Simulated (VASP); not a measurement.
# Te2As2W (an interface model) in VASP: relaxation of the atoms with PBEsol+D3(BJ)

Aim: the relaxation of the atoms of Te2As2W (an interface model) with PBEsol+D3(BJ).

Everything below comes from runs of VASP 6.6.1. Logs are shortened: lines on timing, memory, paths and dates and some standing lists are left out, and cuts for length are marked.

### Step 1. The cell of the first run

The cell holds layers of an interface, 5 atoms: a = 3.484 Å, b = 3.484 Å, c = 23.240 Å, α = 90.00°, β = 90.00°, γ = 120.00°.

### Step 2. Relaxation of the atoms, PBEsol+D3(BJ)

INCAR reads:

```
  PREC = Accurate
  ENCUT = 450
  EDIFF = 1E-7
  ISMEAR = 0
  SIGMA = 0.04
  LREAL = F
  LASPH = T
  NELM = 120
  ALGO = Normal
  ISIF = 2
  LWAVE = F
  LCHARG = F
  LDIPOL = T
  IDIPOL = 3
  DIPOL = 0.5 0.5 0.499
  GGA = PS
  IVDW = 12
  IBRION = 2
  NSW = 90
  EDIFFG = -0.006
  GGA_COMPAT = F
  NELMIN = 4
  NELMDL = -8
```

KPOINTS reads:

```
Automatic mesh
0
Gamma
  12 12 1
```

POSCAR reads:

```
Te2As2W
1.0
    3.4842955230      0.0000000000      0.0000000000
   -1.7421477615      3.0174884161      0.0000000000
    0.0000000000      0.0000000000     23.2400000000
Te W As
2 1 2
Selective dynamics
Direct
    0.6666670000      0.3333330000      0.3227194492  F F T
    0.6666670000      0.3333330000      0.4793459552  T T T
    0.3333330000      0.6666670000      0.4010327022  T T T
    0.3333330000      0.6666670000      0.6170395869  F F T
    0.6666670000      0.3333330000      0.6772805508  T T T
```

Potentials or basis: VASP PAW PBE potentials, release 64 (Te, W_sv, As).

Launch:

```sh
> cat potpaw_PBE.64/Te/POTCAR potpaw_PBE.64/W_sv/POTCAR potpaw_PBE.64/As/POTCAR > POTCAR
> mpirun -np 1 vasp_std > vasp.out
```

OUTCAR:

```text
PREC = Accurate
   ENCUT = 450
   EDIFF = 1E-7
   ISMEAR = 0
   LREAL = F
   LASPH = T
   NELM = 120
   ISIF = 2
   GGA = PS
   IVDW = 12
   IBRION = 2
   NSW = 90
   EDIFFG = -0.006
   NELMIN = 4
   NELMDL = -8
 IVDW          = 12

 ion  position               nearest neighbor table
   1  0.667  0.333  0.323-   3 2.71   3 2.71   3 2.71   2 3.64
   2  0.667  0.333  0.479-   3 2.71   3 2.71   3 2.71   1 3.64
   3  0.333  0.667  0.401-   1 2.71   2 2.71   1 2.71   2 2.71   1 2.71   2 2.71
   4  0.333  0.667  0.617-   5 2.45   5 2.45   5 2.45
   5  0.667  0.333  0.677-   4 2.45   4 2.45   4 2.45

  LATTYP: Found a hexagonal cell.
 ALAT       =     3.4842955230
 C/A-ratio  =     6.6699279228

  Lattice vectors:

 A1 = (   3.4842955230,   0.0000000000,   0.0000000000)
 A2 = (  -1.7421477615,   3.0174884161,   0.0000000000)
 A3 = (   0.0000000000,   0.0000000000,  23.2400000000)

Analysis of symmetry for initial positions (statically):
=====================================================================
 Subroutine PRICEL returns:
 Original cell was already a primitive cell.

 Routine SETGRP: Setting up the symmetry group for a
 hexagonal supercell.

 Subroutine GETGRP returns: Found  6 space group operations
 (whereof  6 operations were pure point group operations)
 out of a pool of 24 trial point group operations.

The static configuration has the point symmetry C_3v.

Analysis of symmetry for dynamics (positions and initial velocities):
=====================================================================
 Subroutine PRICEL returns:
 Original cell was already a primitive cell.

 Routine SETGRP: Setting up the symmetry group for a
 hexagonal supercell.

 Subroutine GETGRP returns: Found  6 space group operations
 (whereof  6 operations were pure point group operations)
 out of a pool of 24 trial point group operations.

The dynamic configuration has the point symmetry C_3v.

Analysis of constrained symmetry for selective dynamics:
=====================================================================
 Subroutine PRICEL returns:
 Original cell was already a primitive cell.

 Routine SETGRP: Setting up the symmetry group for a
 hexagonal supercell.

 Subroutine GETGRP returns: Found  6 space group operations
 (whereof  6 operations were pure point group operations)
 out of a pool of 24 trial point group operations.

The constrained configuration has the point symmetry C_3v.

 Subroutine INISYM returns: Found  6 space group operations
 (whereof  6 operations are pure point group operations),
 and found     1 'primitive' translations

----------------------------------------------------------------------------------------

                                     Primitive cell

  volume of cell :     244.3412

  direct lattice vectors                    reciprocal lattice vectors
     3.484295523  0.000000000  0.000000000     0.287002062  0.165700719  0.000000000
    -1.742147762  3.017488416  0.000000000     0.000000000  0.331401438  0.000000000
     0.000000000  0.000000000 23.240000000     0.000000000  0.000000000  0.043029260

  length of vectors
     3.484295523  3.484295505 23.240000000     0.331401436  0.331401438  0.043029260

  position of ions in fractional coordinates (direct lattice)
     0.666667000  0.333333000  0.322719449
     0.666667000  0.333333000  0.479345955
     0.333333000  0.666667000  0.401032702
     0.333333000  0.666667000  0.617039587
     0.666667000  0.333333000  0.677280551

  ion indices of the primitive-cell ions
   primitive index   ion index
                 1           1
                 2           2
                 3           3
                 4           4
                 5           5

----------------------------------------------------------------------------------------

 KPOINTS: Automatic mesh

Automatic generation of k-mesh.
 Grid dimensions read from file:
 generate k-points for:   12   12    1

 Generating k-lattice:

  Cartesian coordinates                     Fractional coordinates (reciprocal lattice)
     0.023916839  0.013808393  0.000000000     0.083333333  0.000000000  0.000000000
     0.000000000  0.027616786  0.000000000     0.000000000  0.083333333  0.000000000
     0.000000000  0.000000000  0.043029260     0.000000000  0.000000000  1.000000000

  Length of vectors
     0.027616786  0.027616786  0.043029260

  Shift w.r.t. Gamma in fractional coordinates (k-lattice)
     0.000000000  0.000000000  0.000000000

 Subroutine IBZKPT returns following result:
 ===========================================

 Found     19 irreducible k-points:

 Following reciprocal coordinates:
            Coordinates               Weight
  0.000000  0.000000  0.000000      1.000000
  0.083333  0.000000  0.000000      6.000000
  0.166667  0.000000  0.000000      6.000000
  0.250000  0.000000  0.000000      6.000000
  0.333333  0.000000  0.000000      6.000000
  0.416667  0.000000  0.000000      6.000000
[... 11 lines left out ...]
  0.333333  0.250000  0.000000     12.000000
  0.333333  0.333333  0.000000      2.000000
   k-points           NKPTS =     19   k-points in BZ     NKDIM =     19   number of bands    NBANDS=     22
   number of dos      NEDOS =    301   number of ions     NIONS =      5
   total plane-waves  NPLWV =  93312
   dimension x,y,z NGX =    24 NGY =   24 NGZ =  162
   dimension x,y,z NGXF=    48 NGYF=   48 NGZF=  324
   ions per type =               2   1   2
   NGX,Y,Z   is equivalent  to a cutoff of  11.45, 11.45, 11.59 a.u.
   NGXF,Y,Z  is equivalent  to a cutoff of  22.90, 22.90, 23.18 a.u.
 SYSTEM =  unknown system
   PREC   = accura    normal or accurate (medium, high low for compatibility)
   ISTART =      0    job   : 0-new  1-cont  2-samecut
   ICHARG =      2    charge: 1-file 2-atom 10-const
   ISPIN  =      1    spin polarized calculation?
   LNONCOLLINEAR =      F non collinear calculations
   LSORBIT =      F    spin-orbit coupling
   LASPH  =      T    aspherical Exc in radial PAW
   ENCUT  =  450.0 eV  33.07 Ry    5.75 a.u.   6.03  6.03 40.20*2*pi/ulx,y,z
   NELM   =    120;   NELMIN=  4; NELMDL= -8     # of ELM steps
   EDIFF  = 0.1E-06   stopping-criterion for ELM
   LREAL  =      F    real-space projection
   EDIFFG = -.6E-02   stopping-criterion for IOM
   NSW    =     90    number of steps for IOM
   IBRION =      2    ionic relax: 0-MD 1-quasi-New 2-CG
   NFREE  =      1    steps in history (QN), initial steepest desc. (CG)
   ISIF   =      2    stress and relaxation
   ISYM   =      2    0-nonsym 1-usesym 2-fastsym
   POTIM  = 0.5000    time-step for ionic-motion
   TEBEG  =    0.0;   TEEND  =   0.0 temperature during run
   PSTRESS=    0.0 pullay stress
   NELECT =      36.0000    total number of electrons
   NUPDOWN=      -1.0000    fix difference up-down
   EMIN   =  10.00;   EMAX   =-10.00  energy-range for DOS
   EFERMI =   0.00;   METHOD = LEGACY
   ISMEAR =     0;   SIGMA  =   0.04  broadening in eV -4-tet -1-fermi 0-gaus
   EFERMI_NEDOS =   21; number of points for ismear=-14 and -15
   IALGO  =     38    algorithm
   IMIX   =      4    mixing-type and parameters
     AMIX     =   0.40;   BMIX     =  1.00
     AMIX_MAG =   1.60;   BMIX_MAG =  1.00
  volume/ion in A,a.u.               =      48.87       329.78
  Fermi-wavevector in a.u.,A,eV,Ry     =   0.864656  1.633963 10.172127  0.747630
  Thomas-Fermi vector in A             =   1.982785
   LORBIT       =      0    0 simple, 1 ext, 2 COOP (PROOUT), +10 PAW based schemes
   GGA     = PS    functional components
   LHFCALC =     F    Hartree Fock is set to
   AEXX    =    0.0000 exact exchange contribution
   IVDW    =    12    specifies the selected vdW correction
   LEPSILON=     F    determine dielectric tensor
   LRPA    =     F    only Hartree local field effects (RPA)
 conjugate gradient relaxation of ions
 non-spin polarized calculation
 Gauss-broadening in eV      SIGMA  =   0.04
  energy-cutoff  :      450.00
  volume of cell :      244.34
 maximum number of plane-waves:      5370
   NGX = 13   NGY = 13   NGZ = 81

 dipolmoment           0.000000      0.000000     -0.001544 electrons x Angstroem

--------------------------------------- Ionic step        1  -------------------------------------------

 number of electron      35.9999999 magnetization

 Free energy of the ion-electron system (eV)
  ---------------------------------------------------
  ext. energy  EPLUGINS =         0.00000000
  ---------------------------------------------------
  free energy    TOTEN  =       -31.10685034 eV

  energy without entropy =      -31.10685034  energy(sigma->0) =      -31.10685034

------------------------ aborting loop because EDIFF is reached ----------------------------------------

 Edisp (eV)   -1.80149

 E8    (eV) :    -1.2508
[... 114 lines left out ...]
  FREE ENERGIE OF THE ION-ELECTRON SYSTEM (eV)
  ---------------------------------------------------
  free  energy   TOTEN  =       -32.9118109138 eV

  energy  without entropy=      -32.9118109138  energy(sigma->0) =      -32.91181091

 vacuum level on the upper side and lower side of the slab       (xc-potential included)        -0.072        -0.281

[... ionic steps 4 to 17 ...]

--------------------------------------- Ionic step       18  -------------------------------------------

 number of electron      35.9999999 magnetization

------------------------ aborting loop because EDIFF is reached ----------------------------------------
[... 81 lines left out ...]
--------------------------------------- Ionic step       20  -------------------------------------------

 number of electron      35.9999999 magnetization

 dipolmoment           0.000000      0.000000      0.014479 electrons x Angstroem

 Free energy of the ion-electron system (eV)
  ---------------------------------------------------
  ext. energy  EPLUGINS =         0.00000000
  ---------------------------------------------------
  free energy    TOTEN  =       -31.08405941 eV

  energy without entropy =      -31.08405941  energy(sigma->0) =      -31.08405941

 E-fermi :   1.2073     XC(G=0):  -5.4765

 val. band max:        0.9219123605   @ k =   0.0833   0.0000   0.0000
 cond. band min:       1.6740835310   @ k =   0.3333   0.3333   0.0000
 fundamental gap:      0.7521711705
 Fermi energy:         1.2072504509

 k-point     1 :       0.0000    0.0000    0.0000
  band No.  band energies     occupation
      1     -73.1287      2.00000
      2     -37.3782      2.00000
      3     -37.2978      2.00000
      4     -37.2978      2.00000
      5     -13.7432      2.00000
      6     -12.6077      2.00000
[... 464 lines left out ...]
     21       2.9749      0.00000
     22       3.5433      0.00000

------------------------ aborting loop because EDIFF is reached ----------------------------------------

 vacuum level on the upper side and lower side of the slab       (xc-potential included)         0.088        -0.211

 Edisp (eV)   -1.85737

 E8    (eV) :    -1.2908

  FORCE on cell =-STRESS in cart. coord.  units (eV):
  Direction    XX          YY          ZZ          XY          YZ          ZX
  --------------------------------------------------------------------------------------
  -------------------------------------------------------------------------------------
  Total      -0.35715    -0.35715    -0.04527     0.00000     0.00000     0.00000
  in kB      -2.34185    -2.34185    -0.29682     0.00000     0.00000     0.00000
  external pressure =       -1.66 kB  Pullay stress =        0.00 kB
[... 20 lines left out ...]
  FREE ENERGIE OF THE ION-ELECTRON SYSTEM (eV)
  ---------------------------------------------------
  free  energy   TOTEN  =       -32.9414304264 eV

  energy  without entropy=      -32.9414304264  energy(sigma->0) =      -32.94143043

 reached required accuracy - stopping structural energy minimisation

 vacuum level on the upper side and lower side of the slab         5.667         5.359
```

It took 21 min on 1 thread of Intel Xeon 8259CL, shared host; peak memory 0.38 GiB.

Results:

```
Free energy                : -32.9414 eV
Energy gained by relaxing  : 6.6 meV/atom
Ionic steps                : 20
Band gap on the k mesh     : 0.75 eV (least direct gap 1.09 eV)
Dispersion energy per atom : -0.371 eV
```

Step by step:
```csv
step,energy change (eV),largest force on free atoms (eV/Å),pressure (GPa)
1,0.0000,0.3418,-0.39
2,-0.0034,0.1744,-0.53
3,-0.0035,0.1242,-0.51
4,-0.0048,0.1289,-0.48
5,-0.0081,0.1569,-0.41
6,-0.0114,0.3631,-0.27
7,-0.0118,0.3599,-0.26
8,-0.0131,0.3501,-0.25
9,-0.0155,0.3305,-0.22
10,-0.0198,0.2911,-0.16
11,-0.0256,0.2107,-0.04
12,-0.0253,0.4575,0.23
13,-0.0275,0.3044,0.08
14,-0.0307,0.2151,0.03
15,-0.0327,0.0746,-0.05
16,-0.0329,0.0510,-0.08
17,-0.0329,0.0544,-0.17
18,-0.0330,0.0384,-0.13
19,-0.0331,0.0132,-0.15
20,-0.0331,0.0042,-0.17
```

Final structure:
```
Te W As
1.0
     3.48430    0.00000    0.00000
    -1.74215    3.01749    0.00000
     0.00000    0.00000   23.24000
Te W As
2 1 2
Direct
  0.66667 0.33333 0.32831
  0.66667 0.33333 0.48440
  0.33333 0.66667 0.40614
  0.33333 0.66667 0.60880
  0.66667 0.33333 0.66977
```

Levels at points of the mesh, in eV from the valence-band top:
```csv
k point,band 16,band 17,band 18,band 19,band 20,band 21
"(0.00, 0.00, 0.00)",-0.33,-0.33,-0.09,2.25,3.01,3.01
"(0.50, 0.00, 0.00)",-1.99,-1.27,-0.65,1.16,1.67,2.05
```

Caveat: the PAW data sets were made with another functional, which shifts forces and pressure a little; spin-orbit coupling is left out, which moves the levels of the heavy elements.
